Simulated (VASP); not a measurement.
# BeTe (F-43m) in VASP: vibrations by perturbation theory with LDA

Aim: the vibrations by perturbation theory of BeTe with LDA.

Program: VASP 6.6.1. These are calculated values, not measurements. Logs are shortened: lines on timing, memory, paths and dates and some standing lists are left out, and cuts for length are marked.

**1. The cell of the first run**

Symmetry: F-43m, No. 216, cubic system. Conventional cell: a = 5.070 Å, b = 5.070 Å, c = 5.070 Å, α = 90.00°, β = 90.00°, γ = 90.00°. Be (site symmetry -43m) has 4 Te at 2.20 Å within 2.9 Å. Within 2.9 Å of Te (site symmetry -43m) lie 4 Be at 2.20 Å.

**2. Vibrations by perturbation theory, LDA**

File INCAR:

```
SYSTEM = BeTe
  ALGO = Normal
  EDIFF = 1E-8
  ENCUT = 600
  GGA_COMPAT = .False.
  IBRION = 8
  ISIF = 2
  ISMEAR = 0
  LASPH = .True.
  LCHARG = .True.
  LEPSILON = .True.
  LREAL = .False.
  LWAVE = .False.
  NBANDS = 11
  NELM = 120
  NSW = 1
  PREC = Accurate
  SIGMA = 0.01
```

File KPOINTS:

```
k-points
0
Gamma
  8 8 8
  0 0 0
```

File POSCAR:

```
BeTe
1.0
    0.0000000000      2.5349726885      2.5349726885
    2.5349726885      0.0000000000      2.5349726885
    2.5349726885      2.5349726885      0.0000000000
Be Te
1 1
Direct
    0.0000000000      0.0000000000      0.0000000000
    0.7500000000      0.7500000000      0.7500000000
```

Potentials or basis: VASP PAW LDA potentials, release 64 (Be, Te).

The run is started by

```sh
cat potpaw_LDA.64/Be/POTCAR potpaw_LDA.64/Te/POTCAR > POTCAR
mpirun -np 1 vasp_std > vasp.out
```

OUTCAR:

```text
SYSTEM = BeTe
   EDIFF = 1E-8
   ENCUT = 600
   IBRION = 8
   ISIF = 2
   ISMEAR = 0
   LASPH = .True.
   LEPSILON = .True.
   LREAL = .False.
   NELM = 120
   NSW = 1
   PREC = Accurate

 ion  position               nearest neighbor table
   1  0.000  0.000  0.000-   2 2.20   2 2.20   2 2.20   2 2.20
   2  0.750  0.750  0.750-   1 2.20   1 2.20   1 2.20   1 2.20

  LATTYP: Found a face centered cubic cell.
 ALAT       =     5.0699453770

  Lattice vectors:

 A1 = (   0.0000000000,   2.5349726885,   2.5349726885)
 A2 = (   2.5349726885,   0.0000000000,   2.5349726885)
 A3 = (   2.5349726885,   2.5349726885,   0.0000000000)

Analysis of symmetry for initial positions (statically):
=====================================================================
 Subroutine PRICEL returns:
 Original cell was already a primitive cell.

 Routine SETGRP: Setting up the symmetry group for a
 face centered cubic supercell.

 Subroutine GETGRP returns: Found 24 space group operations
 (whereof 24 operations were pure point group operations)
 out of a pool of 48 trial point group operations.

The static configuration has the point symmetry T_d .

Analysis of symmetry for dynamics (positions and initial velocities):
=====================================================================
 Subroutine PRICEL returns:
 Original cell was already a primitive cell.

 Routine SETGRP: Setting up the symmetry group for a
 face centered cubic supercell.

 Subroutine GETGRP returns: Found 24 space group operations
 (whereof 24 operations were pure point group operations)
 out of a pool of 48 trial point group operations.

The dynamic configuration has the point symmetry T_d .

 Subroutine INISYM returns: Found 24 space group operations
 (whereof 24 operations are pure point group operations),
 and found     1 'primitive' translations

----------------------------------------------------------------------------------------

                                     Primitive cell

  volume of cell :      32.5799

  direct lattice vectors                    reciprocal lattice vectors
     0.000000000  2.534972688  2.534972688    -0.197240784  0.197240784  0.197240784
     2.534972688  0.000000000  2.534972688     0.197240784 -0.197240784  0.197240784
     2.534972688  2.534972688  0.000000000     0.197240784  0.197240784 -0.197240784

  length of vectors
     3.584992756  3.584992756  3.584992756     0.341631059  0.341631059  0.341631059

  position of ions in fractional coordinates (direct lattice)
     0.000000000  0.000000000  0.000000000
     0.750000000  0.750000000  0.750000000

  ion indices of the primitive-cell ions
   primitive index   ion index
                 1           1
                 2           2

----------------------------------------------------------------------------------------

 KPOINTS: k-points

Automatic generation of k-mesh.
 Grid dimensions read from file:
 generate k-points for:    8    8    8

 Generating k-lattice:

  Cartesian coordinates                     Fractional coordinates (reciprocal lattice)
    -0.024655098  0.024655098  0.024655098     0.125000000  0.000000000  0.000000000
     0.024655098 -0.024655098  0.024655098     0.000000000  0.125000000  0.000000000
     0.024655098  0.024655098 -0.024655098     0.000000000  0.000000000  0.125000000

  Length of vectors
     0.042703882  0.042703882  0.042703882

  Shift w.r.t. Gamma in fractional coordinates (k-lattice)
     0.000000000  0.000000000  0.000000000

 Subroutine IBZKPT returns following result:
 ===========================================

 Found     29 irreducible k-points:

 Following reciprocal coordinates:
[... 442 lines left out ...]
  energy-cutoff  :      600.00
  volume of cell :       32.58
      direct lattice vectors                 reciprocal lattice vectors
     0.000000000  2.534972688  2.534972688    -0.197240784  0.197240784  0.197240784
     2.534972688  0.000000000  2.534972688     0.197240784 -0.197240784  0.197240784
     2.534972688  2.534972688  0.000000000     0.197240784  0.197240784 -0.197240784

 POSITION                                       TOTAL-FORCE (eV/Angst)
 -----------------------------------------------------------------------------------
      0.00000      0.00000      0.00000        -0.000000     -0.000000     -0.000000
      3.80246      3.80246      3.80246         0.000000      0.000000      0.000000
 -----------------------------------------------------------------------------------
    total drift:                               -0.000000     -0.000000     -0.000000

  FREE ENERGIE OF THE ION-ELECTRON SYSTEM (eV)
  ---------------------------------------------------
  free  energy   TOTEN  =        -7.9300595284 eV

  energy  without entropy=       -7.9300595284  energy(sigma->0) =       -7.93005953

 HEAD OF MICROSCOPIC STATIC DIELECTRIC TENSOR (INDEPENDENT PARTICLE, excluding Hartree and local field effects)
 ------------------------------------------------------
           9.089141     0.000000    -0.000000
          -0.000000     9.089141     0.000000
           0.000000    -0.000000     9.089141
 ------------------------------------------------------

 Free energy of the ion-electron system (eV)
  ---------------------------------------------------
  ---------------------------------------------------
  free energy    TOTEN  =        -0.72439402 eV

  energy without entropy =       -0.72439402

------------------------ aborting loop because EDIFF is reached ----------------------------------------

--------------------------------------- Ionic step        2  -------------------------------------------

------------------------ aborting loop because EDIFF is reached ----------------------------------------

--------------------------------------- Ionic step        3  -------------------------------------------

------------------------ aborting loop because EDIFF is reached ----------------------------------------

 PIEZOELECTRIC TENSOR FIELD DIRECTION 3  (e Angst)
 -----------------------------------------------------------------------------
    -0.00047  0.50363  0.00000           (  0.00000 -0.08381  0.00000)
     0.50363 -0.00047  0.00000           ( -0.08381  0.00000  0.00000)
     0.00000  0.00000 -0.00053           (  0.00000  0.00000  0.00001)

 PIEZOELECTRIC TENSOR FIELD DIRECTION 3  (C/m^2)
 -----------------------------------------------------------------------------
    -0.00023  0.24767  0.00000
     0.24767 -0.00023  0.00000
     0.00000  0.00000 -0.00026

--------------------------------------- Ionic step        4  -------------------------------------------

------------------------ aborting loop because EDIFF is reached ----------------------------------------

[... ionic steps 5 to 6 ...]

--------------------------------------- Ionic step        7  -------------------------------------------

 Free energy of the ion-electron system (eV)
  ---------------------------------------------------
  ---------------------------------------------------
  free energy    TOTEN  =        -0.04273653 eV

  energy without entropy =       -0.04273653

------------------------ aborting loop because EDIFF is reached ----------------------------------------

 INTERNAL STRAIN TENSOR  FOR ION    2  DIRECTION 1   (eV/Angst):
 -----------------------------------------------------------------------------
    -0.01660  0.00000  0.00000
     0.00000  0.01216 15.17106
     0.00000 15.17106  0.01216

 MACROSCOPIC STATIC DIELECTRIC TENSOR (including local field effects in DFT)
 ------------------------------------------------------
           8.581253     0.000000    -0.000000
          -0.000000     8.581253     0.000000
          -0.000000     0.000000     8.581253
 ------------------------------------------------------

 PIEZOELECTRIC TENSOR (including local field effects)  for field in x, y, z        (e  Angst)
          XX          YY          ZZ          XY          YZ          ZX
  --------------------------------------------------------------------------------
  x    -0.00000     0.00000     0.00000     0.00000     0.50600     0.00000
  y    -0.00000    -0.00000    -0.00000     0.00000     0.00000     0.50600
  z    -0.00000     0.00000     0.00000     0.50600     0.00000     0.00000

 PIEZOELECTRIC TENSOR (including local field effects)  for field in x, y, z        (C/m^2)
          XX          YY          ZZ          XY          YZ          ZX
  --------------------------------------------------------------------------------
  x    -0.00000     0.00000     0.00000     0.00000     0.24884     0.00000
  y    -0.00000    -0.00000    -0.00000     0.00000     0.00000     0.24884
  z    -0.00000     0.00000     0.00000     0.24884     0.00000     0.00000

 BORN EFFECTIVE CHARGES (including local field effects) (in |e|, cummulative output)
 ---------------------------------------------------------------------------------
 ion    1
    1     0.55548     0.00000    -0.00000
    2    -0.00000     0.55548     0.00000
    3    -0.00000     0.00000     0.55548
 ion    2
    1    -0.55548    -0.00000     0.00000
    2     0.00000    -0.55548    -0.00000
    3     0.00000     0.00000    -0.55548

 INTERNAL STRAIN TENSOR FOR ION    2 for displacements in x,y,z  (eV/Angst):
          X           Y           Z          XY          YZ          ZX
  --------------------------------------------------------------------------------
  x     0.00000    -0.00000    -0.00000     0.00000    15.17106     0.00000
  y    -0.00000     0.00000    -0.00000     0.00000     0.00000    15.17106
  z    -0.00000    -0.00000     0.00000    15.17106     0.00000     0.00000

 SECOND DERIVATIVES (NOT SYMMETRIZED)
 ------------------------------------
               1X          1Y          1Z          2X          2Y          2Z
  1X   -14.348267    0.000000    0.000000   14.348267    0.000000    0.000000
  1Y     0.000000  -14.348267    0.000000    0.000000   14.348267    0.000000
  1Z     0.000000    0.000000  -14.348267    0.000000    0.000000   14.348267
  2X    14.344881    0.000000    0.000000  -14.344881    0.000000    0.000000
  2Y     0.000000   14.344881    0.000000    0.000000  -14.344881    0.000000
  2Z     0.000000    0.000000   14.344881    0.000000    0.000000  -14.344881

 Eigenvectors and eigenvalues of the dynamical matrix
 ----------------------------------------------------

   1 f  =   20.409533 THz   128.236875 2PiTHz  680.788725 cm-1    84.407006 meV
             X         Y         Z           dx          dy          dz
      0.000000  0.000000  0.000000     0.000000    0.966457    0.000000
      3.802459  3.802459  3.802459     0.000000   -0.256827    0.000000
[... 21 lines left out ...]
   6 f/i=    0.000598 THz     0.003755 2PiTHz    0.019937 cm-1     0.002472 meV
             X         Y         Z           dx          dy          dz
      0.000000  0.000000  0.000000     0.029994   -0.232090   -0.105806
      3.802459  3.802459  3.802459     0.112868   -0.873369   -0.398154

--------------------------------------------------------------------------------------------------------

 MACROSCOPIC STATIC DIELECTRIC TENSOR IONIC CONTRIBUTION
 ------------------------------------------------------
           0.119457    -0.000000    -0.000000
          -0.000000     0.119457     0.000000
          -0.000000     0.000000     0.119457
 ------------------------------------------------------

 ELASTIC MODULI CONTR FROM IONIC RELAXATION (kBar)
 Direction    XX          YY          ZZ          XY          YZ          ZX
 --------------------------------------------------------------------------------
 XX          -0.0000      0.0000      0.0000      0.0000     -0.0000      0.0000
 YY           0.0000     -0.0000      0.0000      0.0000      0.0000     -0.0000
 ZZ           0.0000      0.0000     -0.0000     -0.0000      0.0000      0.0000
 XY           0.0000      0.0000     -0.0000   -807.4348      0.0000      0.0000
 YZ          -0.0000      0.0000      0.0000      0.0000   -807.4348      0.0000
 ZX           0.0000     -0.0000      0.0000      0.0000      0.0000   -807.4348
 --------------------------------------------------------------------------------

 PIEZOELECTRIC TENSOR IONIC CONTR  for field in x, y, z        (C/m^2)
          XX          YY          ZZ          XY          YZ          ZX
  --------------------------------------------------------------------------------
  x    -0.00000     0.00000     0.00000     0.00000    -0.29223    -0.00000
  y     0.00000    -0.00000     0.00000    -0.00000     0.00000    -0.29223
  z     0.00000     0.00000    -0.00000    -0.29223     0.00000     0.00000
```

Run time: 5.4 min. Hardware: 1 thread of Intel Xeon Platinum 8259CL at 2.50GHz (Skylake/Cascade Lake), shared host; peak memory 0.25 GiB.

Results:

```yaml
Electronic_dielectric_tensor_diagonal: 8.58
Born_charges_mean_of_the_diagonal: Be +0.56; Te -0.56 e
Highest_phonon_frequency_at_Γ_LO-TO_splitting_left_out: 681 cm⁻¹
```

Phonon frequencies in cm⁻¹ (negative: imaginary):
| q point | frequencies |
| --- | --- |
| (0.000, 0.000, 0.000) | 0 0 0 681 681 681 |

Electronic dielectric tensor:
```
8.58 0.00 0.00
0.00 8.58 0.00
0.00 0.00 8.58
```

Born effective charge tensors (e):
atom 1, Be
```
0.56 0.00 0.00
0.00 0.56 0.00
0.00 0.00 0.56
```
atom 2, Te
```
-0.56  0.00  0.00
 0.00 -0.56  0.00
 0.00  0.00 -0.56
```

Caveat: the cell stands under pressure or tension, which shifts response properties; spin-orbit coupling is left out, which moves the levels of the heavy elements.
